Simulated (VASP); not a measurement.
# Al2Cu (P4/mmm) in VASP: single point with HSE06

Aim: the single point of Al2Cu with HSE06.

Program: VASP 6.6.1. These are calculated values, not measurements. Logs are shortened: lines on timing, memory, paths and dates and some standing lists are left out, and cuts for length are marked.

## Step 1: The cell of the first run

It takes space group P4/mmm (No. 123, tetragonal). The conventional cell has a = 4.105 Å, b = 4.105 Å, c = 2.891 Å, α = 90.00°, β = 90.00°, γ = 90.00°. Al (site symmetry mmm) has 4 Cu at 2.51 Å and 6 Al at 2.89 to 2.90 Å within 3.3 Å. Cu (site symmetry 4/mmm) has 8 Al at 2.51 Å and 2 Cu at 2.89 Å within 3.3 Å.

## Step 2: Single point, HSE06

POSCAR reads:

```
Al2Cu
1.0
    4.1051820000      0.0000000000      0.0000000000
    0.0000000000      4.1051820000      0.0000000000
    0.0000000000      0.0000000000      2.8913130000
Al Cu
2 1
Direct
    0.5000000000      0.0000000000      0.5000000000
    0.0000000000      0.5000000000      0.5000000000
    0.0000000000      0.0000000000      0.0000000000
```

INCAR.step1 reads:

```
PREC = Accurate
ENCUT = 520
EDIFF = 1E-5
ISMEAR = 0
SIGMA = 0.1
LREAL = False
LASPH = True
NELM = 80
ALGO = Normal
ISIF = 2
LWAVE = True
LCHARG = False
GGA = PE
NBANDS = 16
KPAR = 4
```

INCAR.step2 reads:

```
PREC = Accurate
ENCUT = 520
EDIFF = 1E-6
ISMEAR = 0
SIGMA = 0.1
LREAL = False
LASPH = True
NELM = 80
ALGO = Normal
ISIF = 2
LWAVE = False
LCHARG = False
GGA = PE
LHFCALC = True
HFSCREEN = 0.2079
PRECFOCK = Normal
ISTART = 1
NBANDS = 16
KPAR = 4
```

KPOINTS reads:

```
regular mesh
0
Gamma
  6 6 8
```

Potentials or basis: VASP PAW PBE potentials, release 64 (Al, Cu).

Started as:

```
$ cat potpaw_PBE.64/Al/POTCAR potpaw_PBE.64/Cu/POTCAR > POTCAR
$ cp INCAR.step1 INCAR
$ mpirun -np 4 vasp_std > vasp.out
$ cp INCAR.step2 INCAR
$ mpirun -np 4 vasp_std > vasp.out
```

OUTCAR:

```text
PREC = Accurate
   ENCUT = 520
   EDIFF = 1E-6
   ISMEAR = 0
   LREAL = False
   LASPH = True
   NELM = 80
   ISIF = 2
   GGA = PE
   LHFCALC = True
   HFSCREEN = 0.2079
   PRECFOCK = Normal
   ISTART = 1

 ion  position               nearest neighbor table
   1  0.500  0.000  0.500-   3 2.51   3 2.51   3 2.51   3 2.51   2 2.90   2 2.90   2 2.90   2 2.90

   2  0.000  0.500  0.500-   3 2.51   3 2.51   3 2.51   3 2.51   1 2.90   1 2.90   1 2.90   1 2.90

   3  0.000  0.000  0.000-   1 2.51   2 2.51   1 2.51   2 2.51   2 2.51   2 2.51   1 2.51   1 2.51

  LATTYP: Found a simple tetragonal cell.
 ALAT       =     4.1051820000
 C/A-ratio  =     0.7043081159

  Lattice vectors:

 A1 = (   4.1051820000,   0.0000000000,   0.0000000000)
 A2 = (   0.0000000000,   4.1051820000,   0.0000000000)
 A3 = (   0.0000000000,   0.0000000000,   2.8913130000)

Analysis of symmetry for initial positions (statically):
=====================================================================
 Subroutine PRICEL returns:
 Original cell was already a primitive cell.

 Routine SETGRP: Setting up the symmetry group for a
 simple tetragonal supercell.

 Subroutine GETGRP returns: Found 16 space group operations
 (whereof 16 operations were pure point group operations)
 out of a pool of 16 trial point group operations.

The static configuration has the point symmetry D_4h.

Analysis of symmetry for dynamics (positions and initial velocities):
=====================================================================
 Subroutine PRICEL returns:
 Original cell was already a primitive cell.

 Routine SETGRP: Setting up the symmetry group for a
 simple tetragonal supercell.

 Subroutine GETGRP returns: Found 16 space group operations
 (whereof 16 operations were pure point group operations)
 out of a pool of 16 trial point group operations.

The dynamic configuration has the point symmetry D_4h.

 Subroutine INISYM returns: Found 16 space group operations
 (whereof 16 operations are pure point group operations),
 and found     1 'primitive' translations

----------------------------------------------------------------------------------------

                                     Primitive cell

  volume of cell :      48.7259

  direct lattice vectors                    reciprocal lattice vectors
     4.105182000  0.000000000  0.000000000     0.243594559  0.000000000  0.000000000
     0.000000000  4.105182000  0.000000000     0.000000000  0.243594559  0.000000000
     0.000000000  0.000000000  2.891313000     0.000000000  0.000000000  0.345863627

  length of vectors
     4.105182000  4.105182000  2.891313000     0.243594559  0.243594559  0.345863627

  position of ions in fractional coordinates (direct lattice)
     0.500000000  0.000000000  0.500000000
     0.000000000  0.500000000  0.500000000
     0.000000000  0.000000000  0.000000000

  ion indices of the primitive-cell ions
   primitive index   ion index
                 1           1
                 2           2
                 3           3

----------------------------------------------------------------------------------------

 KPOINTS: regular mesh

Automatic generation of k-mesh.
 Grid dimensions read from file:
 generate k-points for:    6    6    8

 Generating k-lattice:

  Cartesian coordinates                     Fractional coordinates (reciprocal lattice)
     0.040599093  0.000000000  0.000000000     0.166666667  0.000000000  0.000000000
     0.000000000  0.040599093  0.000000000     0.000000000  0.166666667  0.000000000
     0.000000000  0.000000000  0.043232953     0.000000000  0.000000000  0.125000000

  Length of vectors
     0.040599093  0.040599093  0.043232953

  Shift w.r.t. Gamma in fractional coordinates (k-lattice)
     0.000000000  0.000000000  0.000000000

 Subroutine IBZKPT returns following result:
 ===========================================

 Found     50 irreducible k-points:

 Following reciprocal coordinates:
            Coordinates               Weight
  0.000000  0.000000  0.000000      1.000000
  0.166667  0.000000  0.000000      4.000000
  0.333333  0.000000  0.000000      4.000000
  0.500000  0.000000  0.000000      2.000000
  0.166667  0.166667  0.000000      4.000000
  0.333333  0.166667  0.000000      8.000000
[... 16 lines left out ...]
  0.333333  0.000000  0.250000      8.000000
  0.500000  0.000000  0.250000      4.000000
 [... further k-points ...]
   k-points           NKPTS =     50   k-points in BZ     NKDIM =    288   number of bands    NBANDS=     16
   number of dos      NEDOS =    301   number of ions     NIONS =      3
   total plane-waves  NPLWV =  24576
   dimension x,y,z NGX =    32 NGY =   32 NGZ =   24
   dimension x,y,z NGXF=    64 NGYF=   64 NGZF=   48
   ions per type =               2   1
   NGX,Y,Z   is equivalent  to a cutoff of  12.96, 12.96, 13.80 a.u.
   NGXF,Y,Z  is equivalent  to a cutoff of  25.92, 25.92, 27.60 a.u.
 SYSTEM =  unknown system
   PREC   = accura    normal or accurate (medium, high low for compatibility)
   ISTART =      1    job   : 0-new  1-cont  2-samecut
   ICHARG =      0    charge: 1-file 2-atom 10-const
   ISPIN  =      1    spin polarized calculation?
   LNONCOLLINEAR =      F non collinear calculations
   LSORBIT =      F    spin-orbit coupling
   LASPH  =      T    aspherical Exc in radial PAW
   ENCUT  =  520.0 eV  38.22 Ry    6.18 a.u.   7.63  7.63  5.38*2*pi/ulx,y,z
   NELM   =     80;   NELMIN=  2; NELMDL=  0     # of ELM steps
   EDIFF  = 0.1E-05   stopping-criterion for ELM
   LREAL  =      F    real-space projection
   EDIFFG = 0.1E-04   stopping-criterion for IOM
   NSW    =      0    number of steps for IOM
   IBRION =     -1    ionic relax: 0-MD 1-quasi-New 2-CG
   NFREE  =      0    steps in history (QN), initial steepest desc. (CG)
   ISIF   =      2    stress and relaxation
   ISYM   =      3    0-nonsym 1-usesym 2-fastsym
   POTIM  = 0.5000    time-step for ionic-motion
   TEBEG  =    0.0;   TEEND  =   0.0 temperature during run
   PSTRESS=    0.0 pullay stress
   NELECT =      17.0000    total number of electrons
   NUPDOWN=      -1.0000    fix difference up-down
   EMIN   =  10.00;   EMAX   =-10.00  energy-range for DOS
   EFERMI =   0.00;   METHOD = LEGACY
   ISMEAR =     0;   SIGMA  =   0.10  broadening in eV -4-tet -1-fermi 0-gaus
   EFERMI_NEDOS =   21; number of points for ismear=-14 and -15
   IALGO  =     38    algorithm
   IMIX   =      1    mixing-type and parameters
     AMIX     =   0.40;   BMIX     =  1.00
     AMIX_MAG =   1.60;   BMIX_MAG =  1.00
  volume/ion in A,a.u.               =      16.24       109.61
  Fermi-wavevector in a.u.,A,eV,Ry     =   1.152492  2.177894 18.071765  1.328237
  Thomas-Fermi vector in A             =   2.289142
   LORBIT       =      0    0 simple, 1 ext, 2 COOP (PROOUT), +10 PAW based schemes
   GGA     = PE    functional components
   LHFCALC =     T    Hartree Fock is set to
   PRECFOCK=normal    Normal, Fast or Accurate (Low or Medium for compatibility)
   ENCUT4O =  -1.0   cutoff for four orbital integrals eV
   NKREDX  =     1    reduce k-point grid by
   NKREDY  =     1    reduce k-point grid by
   NKREDZ  =     1    reduce k-point grid by
   AEXX    =    0.2500 exact exchange contribution
   HFSCREEN=    0.2079 screening length (either q_TF or 0.3 A-1)
   HFSCREENC=   0.2079 screening length for correlation (either q_TF or 0.3 A-1)
   ENCUTFOCK=  -1.0 apply spherical cutoff to Coloumb kernel
   IVDW    =     0    specifies the selected vdW correction
   LEPSILON=     F    determine dielectric tensor
   LRPA    =     F    only Hartree local field effects (RPA)
 non-spin polarized calculation
 Gauss-broadening in eV      SIGMA  =   0.10
  energy-cutoff  :      520.00
  volume of cell :       48.73
 maximum number of plane-waves:      1339
 NGX is ok and might be reduce to    32

 number of electron      16.9999979 magnetization

 Free energy of the ion-electron system (eV)
  ---------------------------------------------------
  ext. energy  EPLUGINS =         0.00000000
  ---------------------------------------------------
  free energy    TOTEN  =       -11.90076097 eV

  energy without entropy =      -11.89582898  energy(sigma->0) =      -11.89829498

 E-fermi :   7.2316     XC(G=0):  -8.5644

 val. band max:        7.2091828609   @ k =   0.1667   0.1667   0.5000
 cond. band min:       7.2717597845   @ k =   0.1667   0.0000   0.2500
 fundamental gap:      0.0625769236
 Fermi energy:         7.2315652910

 k-point     1 :       0.0000    0.0000    0.0000
  band No.  band energies     occupation
      1      -4.8372      2.00000
      2       0.3548      2.00000
      3       0.6710      2.00000
      4       1.3224      2.00000
      5       1.6380      2.00000
      6       1.6380      2.00000
[... 8 lines left out ...]
     15      14.9273      0.00000
     16      20.5115      0.00000

 k-point     2 :       0.1667    0.0000    0.0000
  band No.  band energies     occupation
      1      -4.5748      2.00000
      2       0.2538      2.00000
      3       0.6505      2.00000
      4       1.2699      2.00000
      5       1.6287      2.00000
      6       1.6395      2.00000
[... 8 lines left out ...]
     15      17.4232      0.00000
     16      19.6704      0.00000

 k-point     3 :       0.3333    0.0000    0.0000
  band No.  band energies     occupation
      1      -3.8258      2.00000
      2      -0.6012      2.00000
      3       0.6466      2.00000
      4       1.1774      2.00000
      5       1.5754      2.00000
      6       1.6101      2.00000
[... 8 lines left out ...]
     15      18.1063      0.00000
     16      20.1947      0.00000
[... 362 lines left out ...]
 k-point    23 :       0.3333    0.0000    0.2500
  band No.  band energies     occupation
      1      -2.5853      2.00000
      2      -0.0099      2.00000
      3       0.9972      2.00000
      4       1.0780      2.00000
      5       1.2504      2.00000
      6       1.3157      2.00000
[... 8 lines left out ...]
     15      16.8243      0.00000
     16      17.9214      0.00000

 k-point    24 :       0.5000    0.0000    0.2500
  band No.  band energies     occupation
      1      -1.7905      2.00000
      2      -0.8380      2.00000
      3       1.0028      2.00000
      4       1.0965      2.00000
      5       1.2804      2.00000
      6       1.4819      2.00000
[... 8 lines left out ...]
     15      17.8560      0.00000
     16      17.8962      0.00000

 [... further k-points ...]

------------------------ aborting loop because EDIFF is reached ----------------------------------------

  FORCE on cell =-STRESS in cart. coord.  units (eV):
  Direction    XX          YY          ZZ          XY          YZ          ZX
  --------------------------------------------------------------------------------------
  -------------------------------------------------------------------------------------
  Total        0.3123261      0.3123261     -1.0281279      0.0000000     -0.0000000      0.0000000
  in kB       10.2697284     10.2697284    -33.8063120      0.0000000     -0.0000000      0.0000000
  external PRESSURE =      -4.4222850 kB  Pullay stress =       0.0000000 kB

 VOLUME and BASIS-vectors are now :
 -----------------------------------------------------------------------------
  energy-cutoff  :      520.00
  volume of cell :       48.73
      direct lattice vectors                 reciprocal lattice vectors
     4.105182000  0.000000000  0.000000000     0.243594559  0.000000000  0.000000000
     0.000000000  4.105182000  0.000000000     0.000000000  0.243594559  0.000000000
     0.000000000  0.000000000  2.891313000     0.000000000  0.000000000  0.345863627

 POSITION                                       TOTAL-FORCE (eV/Angst)
 -----------------------------------------------------------------------------------
      2.05259      0.00000      1.44566         0.000000      0.000000      0.000000
      0.00000      2.05259      1.44566         0.000000      0.000000      0.000000
      0.00000      0.00000      0.00000         0.000000      0.000000      0.000000
 -----------------------------------------------------------------------------------
    total drift:                                0.000022      0.000266     -0.000009

  FREE ENERGIE OF THE ION-ELECTRON SYSTEM (eV)
  ---------------------------------------------------
  free  energy   TOTEN  =       -11.9007609735 eV

  energy  without entropy=      -11.8958289845  energy(sigma->0) =      -11.89829498
```

Wall time 52 min (4 MPI ranks of AMD EPYC 7R13 (Zen 3), shared host); peak memory 0.29 GiB.

Results:

```
Free energy            : -11.9008 eV
Pressure               : -0.4 GPa
Band gap on the k mesh : zero (an odd number of electrons rules out a gap without spin polarisation)
```

Caveat: the PAW data sets were made with another functional, which shifts forces and pressure a little.

The gap in the log of VASP goes by the Fermi energy; the results here count the filled bands.